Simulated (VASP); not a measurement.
Si8O15 (a cell with a defect), 23 atoms in the cell. The cell holds a defect, 23 atoms: a = 8.726 Å, b = 8.726 Å, c = 7.186 Å, α = 65.69°, β = 65.69°, γ = 48.63°. 

- Program: VASP 6.6.1
- Task: single point
- Functional: PBE
- Potentials or basis: VASP PAW PBE potentials, release 64 (Si, O)
- Cutoff: 520 eV
- k mesh: 1 × 1 × 1
- Occupations: fermi-dirac, width 0.01 eV
- Spin: collinear spin
- Starting moments: [0.0, 0.0, 0.0, 0.0, 0.06, 0.0, 0.0, 0.06, 0.0, 0.01, 0.0, 0.0, 0.0, 0.0, 0.07, 0.06, 0.0, 0.01, 0.0, 0.01, 0.0, 0.0, 0.0] μB
- Fixed moment: 1 μB
- Dipole correction: no
- Charge: -1
- Further INCAR settings: ALGO = Normal; EDIFF = 1e-06; NBANDS = 82; NELECT = 123.0

Potentials or basis: VASP PAW PBE potentials, release 64 (Si, O).

Launch:

```bash
$ cat potpaw_PBE.64/Si/POTCAR potpaw_PBE.64/O/POTCAR > POTCAR
$ mpirun -np 1 vasp_gam > vasp.out
```

Hardware: 1 thread of Intel Xeon 8481C (shared host).

Question: Estimate the wall time of this run.

Answer: Wall time 110 s on 1 thread of Intel Xeon 8481C, with other jobs on the host, peak memory 0.74 GiB. Counts: scf iterations 17, k points 1.
